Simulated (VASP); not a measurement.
# SiW3 (Im-3m) in VASP: notebook

SiW3 is run at these levels: LDA, r2SCAN, revPBE; tasks: single point.

Everything below comes from runs of VASP 6.6.1. Logs are shortened: lines on timing, memory, paths and dates and some standing lists are left out, and cuts for length are marked.

## 1. The cell of the first run

It takes space group Im-3m (No. 229, cubic). The conventional cell has a = 5.212 Å, b = 5.212 Å, c = 5.212 Å, α = 90.00°, β = 90.00°, γ = 90.00°. Si (site symmetry m-3m) has 6 W at 2.61 Å within 3.4 Å. W (site symmetry 4/mmm) has 2 Si at 2.61 Å and 4 W at 2.61 Å within 3.4 Å.

## 2. Single point, LDA

INCAR reads:

```
SYSTEM = SiW3
ALGO = Normal
EDIFF = 1E-6
ENCUT = 500
GGA_COMPAT = .FALSE.
ISIF = 2
ISMEAR = 0
LASPH = .TRUE.
LCHARG = .FALSE.
LREAL = .FALSE.
LWAVE = .FALSE.
NBANDS = 31
NELM = 120
PREC = Accurate
SIGMA = 0.1
```

KPOINTS reads:

```
k-points
0
G
  6 6 6
  0 0 0
```

POSCAR reads:

```
SiW3
1.0
   -2.6061700000      2.6061700000      2.6061700000
    2.6061700000     -2.6061700000      2.6061700000
    2.6061700000      2.6061700000     -2.6061700000
Si W
1 3
Direct
    0.0000000000      0.0000000000      0.0000000000
    0.5000000000      0.5000000000      0.0000000000
    0.5000000000      0.0000000000      0.5000000000
    0.0000000000      0.5000000000      0.5000000000
```

Potentials or basis: VASP PAW LDA potentials, release 64 (Si, W_sv).

Run with:

```
$ cat potpaw_LDA.64/Si/POTCAR potpaw_LDA.64/W_sv/POTCAR > POTCAR
$ mpirun -np 1 vasp_std > vasp.out
```

OUTCAR:

```text
SYSTEM = SiW3
   EDIFF = 1E-6
   ENCUT = 500
   ISIF = 2
   ISMEAR = 0
   LASPH = .TRUE.
   LREAL = .FALSE.
   NELM = 120
   PREC = Accurate

 ion  position               nearest neighbor table
   1  0.000  0.000  0.000-   2 2.61   3 2.61   4 2.61   4 2.61   3 2.61   2 2.61
   2  0.500  0.500  0.000-   1 2.61   3 2.61   4 2.61   3 2.61   4 2.61   1 2.61
   3  0.500  0.000  0.500-   1 2.61   2 2.61   4 2.61   2 2.61   1 2.61   4 2.61
   4  0.000  0.500  0.500-   1 2.61   2 2.61   3 2.61   1 2.61   2 2.61   3 2.61

  LATTYP: Found a body centered cubic cell.
 ALAT       =     5.2123400000

  Lattice vectors:

 A1 = (  -2.6061700000,   2.6061700000,   2.6061700000)
 A2 = (   2.6061700000,  -2.6061700000,   2.6061700000)
 A3 = (   2.6061700000,   2.6061700000,  -2.6061700000)

Analysis of symmetry for initial positions (statically):
=====================================================================
 Subroutine PRICEL returns:
 Original cell was already a primitive cell.

 Routine SETGRP: Setting up the symmetry group for a
 body centered cubic supercell.

 Subroutine GETGRP returns: Found 48 space group operations
 (whereof 48 operations were pure point group operations)
 out of a pool of 48 trial point group operations.

The static configuration has the point symmetry O_h .

Analysis of symmetry for dynamics (positions and initial velocities):
=====================================================================
 Subroutine PRICEL returns:
 Original cell was already a primitive cell.

 Routine SETGRP: Setting up the symmetry group for a
 body centered cubic supercell.

 Subroutine GETGRP returns: Found 48 space group operations
 (whereof 48 operations were pure point group operations)
 out of a pool of 48 trial point group operations.

The dynamic configuration has the point symmetry O_h .

 Subroutine INISYM returns: Found 48 space group operations
 (whereof 48 operations are pure point group operations),
 and found     1 'primitive' translations

----------------------------------------------------------------------------------------

                                     Primitive cell

  volume of cell :      70.8057

  direct lattice vectors                    reciprocal lattice vectors
    -2.606170000  2.606170000  2.606170000     0.000000000  0.191852412  0.191852412
     2.606170000 -2.606170000  2.606170000     0.191852412  0.000000000  0.191852412
     2.606170000  2.606170000 -2.606170000     0.191852412  0.191852412  0.000000000

  length of vectors
     4.514018853  4.514018853  4.514018853     0.271320283  0.271320283  0.271320283

  position of ions in fractional coordinates (direct lattice)
     0.000000000  0.000000000  0.000000000
     0.500000000  0.500000000  0.000000000
     0.500000000  0.000000000  0.500000000
     0.000000000  0.500000000  0.500000000

  ion indices of the primitive-cell ions
   primitive index   ion index
                 1           1
                 2           2
                 3           3
                 4           4

----------------------------------------------------------------------------------------

 KPOINTS: k-points

Automatic generation of k-mesh.
 Grid dimensions read from file:
 generate k-points for:    6    6    6

 Generating k-lattice:

  Cartesian coordinates                     Fractional coordinates (reciprocal lattice)
     0.000000000  0.031975402  0.031975402     0.166666667  0.000000000  0.000000000
     0.031975402  0.000000000  0.031975402     0.000000000  0.166666667  0.000000000
     0.031975402  0.031975402  0.000000000     0.000000000  0.000000000  0.166666667

  Length of vectors
     0.045220047  0.045220047  0.045220047

  Shift w.r.t. Gamma in fractional coordinates (k-lattice)
     0.000000000  0.000000000  0.000000000

 Subroutine IBZKPT returns following result:
 ===========================================

 Found     16 irreducible k-points:

 Following reciprocal coordinates:
            Coordinates               Weight
  0.000000  0.000000  0.000000      1.000000
  0.166667  0.000000  0.000000     12.000000
  0.333333  0.000000  0.000000     12.000000
  0.500000  0.000000  0.000000      6.000000
  0.166667  0.166667  0.000000     24.000000
  0.333333  0.166667  0.000000     48.000000
[... 8 lines left out ...]
  0.500000  0.500000  0.333333     12.000000
  0.500000  0.500000  0.500000      1.000000
   k-points           NKPTS =     16   k-points in BZ     NKDIM =     16   number of bands    NBANDS=     31
   number of dos      NEDOS =    301   number of ions     NIONS =      4
   total plane-waves  NPLWV =  46656
   dimension x,y,z NGX =    36 NGY =   36 NGZ =   36
   dimension x,y,z NGXF=    72 NGYF=   72 NGZF=   72
   ions per type =               1   3
   NGX,Y,Z   is equivalent  to a cutoff of  13.26, 13.26, 13.26 a.u.
   NGXF,Y,Z  is equivalent  to a cutoff of  26.52, 26.52, 26.52 a.u.
 SYSTEM =  SiW3
   PREC   = accura    normal or accurate (medium, high low for compatibility)
   ISTART =      0    job   : 0-new  1-cont  2-samecut
   ICHARG =      2    charge: 1-file 2-atom 10-const
   ISPIN  =      1    spin polarized calculation?
   LNONCOLLINEAR =      F non collinear calculations
   LSORBIT =      F    spin-orbit coupling
   LASPH  =      T    aspherical Exc in radial PAW
   ENCUT  =  500.0 eV  36.75 Ry    6.06 a.u.   8.23  8.23  8.23*2*pi/ulx,y,z
   NELM   =    120;   NELMIN=  2; NELMDL= -5     # of ELM steps
   EDIFF  = 0.1E-05   stopping-criterion for ELM
   LREAL  =      F    real-space projection
   EDIFFG = 0.1E-04   stopping-criterion for IOM
   NSW    =      0    number of steps for IOM
   IBRION =     -1    ionic relax: 0-MD 1-quasi-New 2-CG
   NFREE  =      0    steps in history (QN), initial steepest desc. (CG)
   ISIF   =      2    stress and relaxation
   ISYM   =      2    0-nonsym 1-usesym 2-fastsym
   POTIM  = 0.5000    time-step for ionic-motion
   TEBEG  =    0.0;   TEEND  =   0.0 temperature during run
   PSTRESS=    0.0 pullay stress
   NELECT =      46.0000    total number of electrons
   NUPDOWN=      -1.0000    fix difference up-down
   EMIN   =  10.00;   EMAX   =-10.00  energy-range for DOS
   EFERMI =   0.00;   METHOD = LEGACY
   ISMEAR =     0;   SIGMA  =   0.10  broadening in eV -4-tet -1-fermi 0-gaus
   EFERMI_NEDOS =   21; number of points for ismear=-14 and -15
   IALGO  =     38    algorithm
   IMIX   =      4    mixing-type and parameters
     AMIX     =   0.40;   BMIX     =  1.00
     AMIX_MAG =   1.60;   BMIX_MAG =  1.00
  volume/ion in A,a.u.               =      17.70       119.46
  Fermi-wavevector in a.u.,A,eV,Ry     =   1.417875  2.679396 27.352749  2.010370
  Thomas-Fermi vector in A             =   2.539060
   LORBIT       =      0    0 simple, 1 ext, 2 COOP (PROOUT), +10 PAW based schemes
   GGA     = CA    functional components
   LHFCALC =     F    Hartree Fock is set to
   AEXX    =    0.0000 exact exchange contribution
   IVDW    =     0    specifies the selected vdW correction
   LEPSILON=     F    determine dielectric tensor
   LRPA    =     F    only Hartree local field effects (RPA)
 non-spin polarized calculation
 Gauss-broadening in eV      SIGMA  =   0.10
  energy-cutoff  :      500.00
  volume of cell :       70.81
 maximum number of plane-waves:      1865
 NGX is ok and might be reduce to    36

 number of electron      46.0000005 magnetization

 Free energy of the ion-electron system (eV)
  ---------------------------------------------------
  ext. energy  EPLUGINS =         0.00000000
  ---------------------------------------------------
  free energy    TOTEN  =       -42.80373742 eV

  energy without entropy =      -42.77548455  energy(sigma->0) =      -42.78961098

 E-fermi :   8.8802     XC(G=0): -12.4235

 val. band max:        8.8584670959   @ k =   0.5000   0.5000   0.1667
 cond. band min:       8.8899057953   @ k =  -0.3333   0.3333   0.3333
 fundamental gap:      0.0314386994
 Fermi energy:         8.8801885451

 k-point     1 :       0.0000    0.0000    0.0000
  band No.  band energies     occupation
      1     -64.6349      2.00000
      2     -64.4684      2.00000
      3     -64.4684      2.00000
      4     -29.6380      2.00000
      5     -29.6380      2.00000
      6     -29.6380      2.00000
[... 23 lines left out ...]
     30      12.6422      0.00000
     31      14.4238      0.00000

 k-point     2 :       0.1667    0.0000    0.0000
  band No.  band energies     occupation
      1     -64.6250      2.00000
      2     -64.4782      2.00000
      3     -64.4686      2.00000
      4     -29.6393      2.00000
      5     -29.5569      2.00000
      6     -29.5525      2.00000
[... 23 lines left out ...]
     30      12.3022      0.00000
     31      13.3369      0.00000

 k-point     3 :       0.3333    0.0000    0.0000
  band No.  band energies     occupation
      1     -64.5994      2.00000
      2     -64.5037      2.00000
      3     -64.4690      2.00000
      4     -29.6420      2.00000
      5     -29.3346      2.00000
      6     -29.3193      2.00000
[... 23 lines left out ...]
     30      12.0464      0.00000
     31      12.1607      0.00000

 k-point     4 :       0.5000    0.0000    0.0000
  band No.  band energies     occupation
      1     -64.5787      2.00000
      2     -64.5242      2.00000
      3     -64.4693      2.00000
      4     -29.6433      2.00000
      5     -29.1859      2.00000
      6     -29.1342      2.00000
[... 363 lines left out ...]
     30      12.4719      0.00000
     31      13.0041      0.00000

 k-point    15 :       0.5000    0.5000    0.3333
  band No.  band energies     occupation
      1     -64.5780      2.00000
      2     -64.5682      2.00000
      3     -64.4254      2.00000
      4     -29.6710      2.00000
      5     -29.5964      2.00000
      6     -29.5920      2.00000
[... 23 lines left out ...]
     30      12.2796      0.00000
     31      14.2438      0.00000

 k-point    16 :       0.5000    0.5000    0.5000
  band No.  band energies     occupation
      1     -64.5778      2.00000
      2     -64.5778      2.00000
      3     -64.4159      2.00000
      4     -29.6797      2.00000
      5     -29.6797      2.00000
      6     -29.6797      2.00000
[... 23 lines left out ...]
     30      12.4425      0.00000
     31      14.7412      0.00000

------------------------ aborting loop because EDIFF is reached ----------------------------------------

  FORCE on cell =-STRESS in cart. coord.  units (eV):
  Direction    XX          YY          ZZ          XY          YZ          ZX
  --------------------------------------------------------------------------------------
  -------------------------------------------------------------------------------------
  Total       -3.6924371     -3.6924371     -3.6924371     -0.0000000      0.0000000     -0.0000000
  in kB      -83.5517356    -83.5517356    -83.5517356     -0.0000000      0.0000000     -0.0000000
  external PRESSURE =     -83.5517356 kB  Pullay stress =       0.0000000 kB

 VOLUME and BASIS-vectors are now :
 -----------------------------------------------------------------------------
  energy-cutoff  :      500.00
  volume of cell :       70.81
      direct lattice vectors                 reciprocal lattice vectors
    -2.606170000  2.606170000  2.606170000     0.000000000  0.191852412  0.191852412
     2.606170000 -2.606170000  2.606170000     0.191852412  0.000000000  0.191852412
     2.606170000  2.606170000 -2.606170000     0.191852412  0.191852412  0.000000000

 POSITION                                       TOTAL-FORCE (eV/Angst)
 -----------------------------------------------------------------------------------
      0.00000      0.00000      0.00000         0.000000      0.000000      0.000000
      0.00000      0.00000      2.60617         0.000000     -0.000000     -0.000000
      0.00000      2.60617      0.00000        -0.000000     -0.000000      0.000000
      2.60617      0.00000      0.00000        -0.000000      0.000000     -0.000000
 -----------------------------------------------------------------------------------
    total drift:                                0.000000      0.000000     -0.000000

  FREE ENERGIE OF THE ION-ELECTRON SYSTEM (eV)
  ---------------------------------------------------
  free  energy   TOTEN  =       -42.8037374200 eV

  energy  without entropy=      -42.7754845493  energy(sigma->0) =      -42.78961098
```

Wall time 38 s (1 thread of Intel Xeon 8481C, shared host); peak memory 0.18 GiB.

What came out:

```yaml
Free_energy: -42.8037 eV
Pressure: -8.4 GPa
Band_gap_on_the_k_mesh: zero (bands 23 and 24 overlap by 1.48 eV)
```

Levels at points of the mesh, in eV from the Fermi level:
```
           k point  band 19  band 20  band 21  band 22  band 23  band 24  band 25  band 26
(0.00, 0.00, 0.00)    -3.68    -0.26    -0.26    -0.26     0.43     0.43     1.91     1.91
(0.50, 0.00, 0.00)    -1.79    -1.59    -0.96    -0.41    -0.34    -0.27    -0.18     0.79
(0.50, 0.50, 0.50)    -2.97    -2.60    -2.60    -2.60     0.02     0.02     1.12     1.12
```

Caveat: the cell stands under tension; spin-orbit coupling is left out, which moves the levels of the heavy elements.

(Continued in part 2 of 2.)

The gap in the log of VASP goes by the Fermi energy; the results here count the filled bands.